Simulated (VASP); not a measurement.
# ZnCdTeS4 (P2/m) in VASP: single point with PBE

Aim: the single point of ZnCdTeS4 with PBE.

Everything below comes from runs of VASP 6.6.1. Logs are shortened: lines on timing, memory, paths and dates and some standing lists are left out, and cuts for length are marked.

### 1 The cell of the first run

The structure is monoclinic, space group P2/m (No. 10). The conventional cell has a = 6.448 Å, b = 3.869 Å, c = 6.693 Å, α = 90.00°, β = 97.66°, γ = 90.00°. Zn (site symmetry 2/m) has 6 S at 2.34 to 2.76 Å within 3.1 Å. Within 3.5 Å of Cd (site symmetry 2/m) lie 6 S at 2.65 to 3.07 Å and 2 Zn at 3.35 Å. Te (site symmetry 2/m) has 6 S at 2.67 to 2.70 Å within 3.5 Å. S (site symmetry m) has 1 Zn at 2.34 Å and 2 Te at 2.70 Å and 1 Cd at 3.07 Å within 3.1 Å. S (site symmetry m) has 2 Cd at 2.65 Å and 1 Te at 2.67 Å and 2 Zn at 2.76 Å and 5 S at 3.60 to 3.64 Å within 3.7 Å.

The cell was generated, and may not be a known phase.

### 2 Single point, PBE

The input, INCAR:

```
SYSTEM = ZnCdTeS4
  ALGO = Normal
  EDIFF = 1E-6
  ENCUT = 500
  GGA = PE
  GGA_COMPAT = .FALSE.
  ISIF = 2
  ISMEAR = 0
  LASPH = .TRUE.
  LCHARG = .FALSE.
  LREAL = .FALSE.
  LWAVE = .FALSE.
  NBANDS = 36
  NELM = 120
  PREC = Accurate
  SIGMA = 0.15
```

The input, KPOINTS:

```
k-points
0
G
  2 3 2
  0 0 0
```

The input, POSCAR:

```
ZnCdTeS4
1.0
    6.4214932078      0.0000000000      0.5819853761
    0.0000000000      3.8692238899      0.0000000000
    0.2894904536      0.0000000000      6.6867543581
Zn Cd Te S
1 1 1 4
Direct
    0.0000000000      0.0000000000      0.0000000000
    0.0000000000      0.0000000000      0.5000000000
    0.5000000000      0.5000000000      0.0000000000
    0.6759923101      0.0000000000      0.2030019328
    0.1379871264      0.5000000000      0.2456722291
    0.8620128736      0.5000000000      0.7543277709
    0.3240076899      0.0000000000      0.7969980672
```

Potentials or basis: VASP PAW PBE potentials, release 64 (Zn, Cd, Te, S).

On the command line:

```console
> cat potpaw_PBE.64/Zn/POTCAR potpaw_PBE.64/Cd/POTCAR potpaw_PBE.64/Te/POTCAR potpaw_PBE.64/S/POTCAR > POTCAR
> mpirun -np 1 vasp_std > vasp.out
```

OUTCAR:

```text
SYSTEM = ZnCdTeS4
   EDIFF = 1E-6
   ENCUT = 500
   GGA = PE
   ISIF = 2
   ISMEAR = 0
   LASPH = .TRUE.
   LREAL = .FALSE.
   NELM = 120
   PREC = Accurate

 ion  position               nearest neighbor table
   1  0.000  0.000  0.000-   4 2.34   7 2.34   6 2.76   5 2.76   5 2.76   6 2.76   2 3.35   2 3.35

   2  0.000  0.000  0.500-   5 2.65   6 2.65   5 2.65   6 2.65   4 3.07   7 3.07   1 3.35   1 3.35

   3  0.500  0.500  0.000-   5 2.67   6 2.67   4 2.70   7 2.70   4 2.70   7 2.70
   4  0.676  0.000  0.203-   1 2.34   3 2.70   3 2.70   2 3.07
   5  0.138  0.500  0.246-   2 2.65   2 2.65   3 2.67   1 2.76   1 2.76
   6  0.862  0.500  0.754-   2 2.65   2 2.65   3 2.67   1 2.76   1 2.76
   7  0.324  0.000  0.797-   1 2.34   3 2.70   3 2.70   2 3.07

  LATTYP: Found a simple monoclinic cell.
 ALAT       =     6.4478121868
 B/A-ratio  =     0.6000832186
 C/A-ratio  =     1.0380292885
 COS(beta)  =    -0.1332524916

  Lattice vectors:

 A1 = (   6.4214932078,   0.0000000000,   0.5819853761)
 A2 = (   0.0000000000,  -3.8692238899,   0.0000000000)
 A3 = (  -0.2894904536,   0.0000000000,  -6.6867543581)

Analysis of symmetry for initial positions (statically):
=====================================================================
 Subroutine PRICEL returns:
 Original cell was already a primitive cell.

 Routine SETGRP: Setting up the symmetry group for a
 simple monoclinic supercell.

 Subroutine GETGRP returns: Found  4 space group operations
 (whereof  4 operations were pure point group operations)
 out of a pool of  4 trial point group operations.

The static configuration has the point symmetry C_2h.

Analysis of symmetry for dynamics (positions and initial velocities):
=====================================================================
 Subroutine PRICEL returns:
 Original cell was already a primitive cell.

 Routine SETGRP: Setting up the symmetry group for a
 simple monoclinic supercell.

 Subroutine GETGRP returns: Found  4 space group operations
 (whereof  4 operations were pure point group operations)
 out of a pool of  4 trial point group operations.

The dynamic configuration has the point symmetry C_2h.

 Subroutine INISYM returns: Found  4 space group operations
 (whereof  4 operations are pure point group operations),
 and found     1 'primitive' translations

----------------------------------------------------------------------------------------

                                     Primitive cell

  volume of cell :     165.4885

  direct lattice vectors                    reciprocal lattice vectors
     6.421493208  0.000000000  0.581985376     0.156340452  0.000000000 -0.006768466
     0.000000000  3.869223890  0.000000000     0.000000000  0.258449764  0.000000000
     0.289490454  0.000000000  6.686754358    -0.013607178  0.000000000  0.150138482

  length of vectors
     6.447812187  3.869223890  6.693017897     0.156486897  0.258449764  0.150753836

  position of ions in fractional coordinates (direct lattice)
     0.000000000  0.000000000  0.000000000
     0.000000000  0.000000000  0.500000000
     0.500000000  0.500000000  0.000000000
     0.675992310  0.000000000  0.203001933
     0.137987126  0.500000000  0.245672229
     0.862012874  0.500000000  0.754327771
     0.324007690  0.000000000  0.796998067

  ion indices of the primitive-cell ions
   primitive index   ion index
                 1           1
                 2           2
                 3           3
                 4           4
                 5           5
                 6           6
                 7           7

----------------------------------------------------------------------------------------

 KPOINTS: k-points

Automatic generation of k-mesh.
 Grid dimensions read from file:
 generate k-points for:    2    3    2

 Generating k-lattice:

  Cartesian coordinates                     Fractional coordinates (reciprocal lattice)
     0.078170226  0.000000000 -0.003384233     0.500000000  0.000000000  0.000000000
     0.000000000  0.086149921  0.000000000     0.000000000  0.333333333  0.000000000
    -0.006803589  0.000000000  0.075069241     0.000000000  0.000000000  0.500000000

  Length of vectors
     0.078243449  0.086149921  0.075376918

  Shift w.r.t. Gamma in fractional coordinates (k-lattice)
     0.000000000  0.000000000  0.000000000

 Subroutine IBZKPT returns following result:
 ===========================================

 Found      8 irreducible k-points:

 Following reciprocal coordinates:
            Coordinates               Weight
  0.000000  0.000000  0.000000      1.000000
  0.500000  0.000000 -0.000000      1.000000
  0.000000  0.333333  0.000000      2.000000
  0.500000  0.333333 -0.000000      2.000000
 -0.000000  0.000000  0.500000      1.000000
  0.500000  0.000000  0.500000      1.000000
 -0.000000  0.333333  0.500000      2.000000
  0.500000  0.333333  0.500000      2.000000
   k-points           NKPTS =      8   k-points in BZ     NKDIM =      8   number of bands    NBANDS=     36
   number of dos      NEDOS =    301   number of ions     NIONS =      7
   total plane-waves  NPLWV =  67200
   dimension x,y,z NGX =    48 NGY =   28 NGZ =   50
   dimension x,y,z NGXF=    96 NGYF=   56 NGZF=  100
   ions per type =               1   1   1   4
   NGX,Y,Z   is equivalent  to a cutoff of  12.38, 12.03, 12.42 a.u.
   NGXF,Y,Z  is equivalent  to a cutoff of  24.75, 24.06, 24.84 a.u.
 SYSTEM =  ZnCdTeS4
   PREC   = accura    normal or accurate (medium, high low for compatibility)
   ISTART =      0    job   : 0-new  1-cont  2-samecut
   ICHARG =      2    charge: 1-file 2-atom 10-const
   ISPIN  =      1    spin polarized calculation?
   LNONCOLLINEAR =      F non collinear calculations
   LSORBIT =      F    spin-orbit coupling
   LASPH  =      T    aspherical Exc in radial PAW
   ENCUT  =  500.0 eV  36.75 Ry    6.06 a.u.  11.76  7.05 12.20*2*pi/ulx,y,z
   NELM   =    120;   NELMIN=  2; NELMDL= -5     # of ELM steps
   EDIFF  = 0.1E-05   stopping-criterion for ELM
   LREAL  =      F    real-space projection
   EDIFFG = 0.1E-04   stopping-criterion for IOM
   NSW    =      0    number of steps for IOM
   IBRION =     -1    ionic relax: 0-MD 1-quasi-New 2-CG
   NFREE  =      0    steps in history (QN), initial steepest desc. (CG)
   ISIF   =      2    stress and relaxation
   ISYM   =      2    0-nonsym 1-usesym 2-fastsym
   POTIM  = 0.5000    time-step for ionic-motion
   TEBEG  =    0.0;   TEEND  =   0.0 temperature during run
   PSTRESS=    0.0 pullay stress
   NELECT =      54.0000    total number of electrons
   NUPDOWN=      -1.0000    fix difference up-down
   EMIN   =  10.00;   EMAX   =-10.00  energy-range for DOS
   EFERMI =   0.00;   METHOD = LEGACY
   ISMEAR =     0;   SIGMA  =   0.15  broadening in eV -4-tet -1-fermi 0-gaus
   EFERMI_NEDOS =   21; number of points for ismear=-14 and -15
   IALGO  =     38    algorithm
   IMIX   =      4    mixing-type and parameters
     AMIX     =   0.40;   BMIX     =  1.00
     AMIX_MAG =   1.60;   BMIX_MAG =  1.00
  volume/ion in A,a.u.               =      23.64       159.54
  Fermi-wavevector in a.u.,A,eV,Ry     =   1.127068  2.129850 17.283240  1.270282
  Thomas-Fermi vector in A             =   2.263753
   LORBIT       =      0    0 simple, 1 ext, 2 COOP (PROOUT), +10 PAW based schemes
   GGA     = PE    functional components
   LHFCALC =     F    Hartree Fock is set to
   AEXX    =    0.0000 exact exchange contribution
   IVDW    =     0    specifies the selected vdW correction
   LEPSILON=     F    determine dielectric tensor
   LRPA    =     F    only Hartree local field effects (RPA)
 non-spin polarized calculation
 Gauss-broadening in eV      SIGMA  =   0.15
  energy-cutoff  :      500.00
  volume of cell :      165.49
 maximum number of plane-waves:      4212
 NGX is ok and might be reduce to    48

 number of electron      54.0000007 magnetization

 Free energy of the ion-electron system (eV)
  ---------------------------------------------------
  ext. energy  EPLUGINS =         0.00000000
  ---------------------------------------------------
  free energy    TOTEN  =       -22.92870127 eV

  energy without entropy =      -22.92865657  energy(sigma->0) =      -22.92867892

 E-fermi :   3.5060     XC(G=0):  -9.2568

 val. band max:        3.1250936136   @ k =  -0.0000   0.3333   0.5000
 cond. band min:       3.8777605002   @ k =   0.0000   0.0000   0.0000
 fundamental gap:      0.7526668866
 Fermi energy:         3.5060124931

 k-point     1 :       0.0000    0.0000    0.0000
  band No.  band energies     occupation
      1     -11.2902      2.00000
      2      -9.1949      2.00000
      3      -8.7757      2.00000
      4      -8.7615      2.00000
      5      -6.9019      2.00000
      6      -4.9314      2.00000
[... 28 lines left out ...]
     35       9.2266      0.00000
     36       9.2435      0.00000

 k-point     2 :       0.5000    0.0000   -0.0000
  band No.  band energies     occupation
      1     -11.0844      2.00000
      2      -9.7589      2.00000
      3      -8.9263      2.00000
      4      -8.6184      2.00000
      5      -6.1610      2.00000
      6      -4.9317      2.00000
[... 28 lines left out ...]
     35       9.2061      0.00000
     36       9.2061      0.00000

 k-point     3 :       0.0000    0.3333    0.0000
  band No.  band energies     occupation
      1     -10.4697      2.00000
      2      -8.8560      2.00000
      3      -8.7969      2.00000
      4      -8.7534      2.00000
      5      -7.4378      2.00000
      6      -4.7891      2.00000
[... 28 lines left out ...]
     35       9.4018      0.00000
     36       9.9065      0.00000
[... 118 lines left out ...]
 k-point     7 :      -0.0000    0.3333    0.5000
  band No.  band energies     occupation
      1     -10.4312      2.00000
      2      -8.9292      2.00000
      3      -8.8084      2.00000
      4      -8.7713      2.00000
      5      -7.3846      2.00000
      6      -4.7685      2.00000
[... 28 lines left out ...]
     35       9.7715      0.00000
     36      10.0370      0.00000

 k-point     8 :       0.5000    0.3333    0.5000
  band No.  band energies     occupation
      1     -10.2753      2.00000
      2      -9.1973      2.00000
      3      -8.8923      2.00000
      4      -8.7360      2.00000
      5      -7.2423      2.00000
      6      -4.7362      2.00000
[... 28 lines left out ...]
     35       8.9921      0.00000
     36       9.8346      0.00000

------------------------ aborting loop because EDIFF is reached ----------------------------------------

  FORCE on cell =-STRESS in cart. coord.  units (eV):
  Direction    XX          YY          ZZ          XY          YZ          ZX
  --------------------------------------------------------------------------------------
  -------------------------------------------------------------------------------------
  Total        0.0648709      0.0943034      0.2408682      0.0000000      0.0000000      0.0223726
  in kB        0.6280475      0.9129987      2.3319661      0.0000000      0.0000000      0.2166002
  external PRESSURE =       1.2910041 kB  Pullay stress =       0.0000000 kB

 VOLUME and BASIS-vectors are now :
 -----------------------------------------------------------------------------
  energy-cutoff  :      500.00
  volume of cell :      165.49
      direct lattice vectors                 reciprocal lattice vectors
     6.421493208  0.000000000  0.581985376     0.156340452  0.000000000 -0.006768466
     0.000000000  3.869223890  0.000000000     0.000000000  0.258449764  0.000000000
     0.289490454  0.000000000  6.686754358    -0.013607178  0.000000000  0.150138482

 POSITION                                       TOTAL-FORCE (eV/Angst)
 -----------------------------------------------------------------------------------
      0.00000      0.00000      0.00000        -0.000000     -0.000000     -0.000000
      0.14475      0.00000      3.34338        -0.000000     -0.000000     -0.000000
      3.21075      1.93461      0.29099        -0.000000     -0.000000     -0.000000
      4.39965      0.00000      1.75084        -0.061068     -0.000000      0.014250
      0.95720      1.93461      1.72306        -0.032530      0.000000     -0.053404
      5.75378      1.93461      5.54568         0.032530     -0.000000      0.053404
      2.31134      0.00000      5.51790         0.061068     -0.000000     -0.014250
 -----------------------------------------------------------------------------------
    total drift:                                0.000000      0.000000      0.000000

  FREE ENERGIE OF THE ION-ELECTRON SYSTEM (eV)
  ---------------------------------------------------
  free  energy   TOTEN  =       -22.9287012749 eV

  energy  without entropy=      -22.9286565725  energy(sigma->0) =      -22.92867892
```

Run time: 77 s. Hardware: 1 thread of Intel Xeon 8481C, shared host; peak memory 0.27 GiB.

Results:

* Free energy: -22.9287 eV
* Pressure: 0.1 GPa
* Largest force: 0.063 eV/Å
* Band gap on the k mesh: 0.75 eV (least direct gap 0.90 eV)

Forces on the atoms (eV/Å):
```
Zn   0.000  0.000  0.000
Cd   0.000  0.000  0.000
Te   0.000  0.000  0.000
S   -0.061  0.000  0.014
S   -0.033  0.000 -0.053
S    0.033  0.000  0.053
S    0.061  0.000 -0.014
```

Levels at points of the mesh, in eV from the valence-band top:
```csv
k point,band 23,band 24,band 25,band 26,band 27,band 28,band 29,band 30,band 31,band 32
"(0.00, 0.00, 0.00)",-1.34,-1.30,-0.98,-0.35,-0.31,0.75,1.91,2.20,2.80,3.87
"(0.50, 0.00, 0.00)",-1.28,-1.08,-1.04,-0.27,-0.13,0.78,2.36,2.43,3.17,3.99
"(0.00, 0.00, 0.50)",-1.19,-1.18,-1.18,-0.45,-0.36,0.87,1.83,1.96,3.00,3.69
"(0.50, 0.00, 0.50)",-1.74,-1.39,-1.26,-0.58,-0.26,1.31,2.35,2.37,2.79,4.36
```

Caveat: the k points lie up to 0.54 Å⁻¹ apart; spin-orbit coupling is left out, which moves the levels of the heavy elements. A k mesh can miss the band edges.
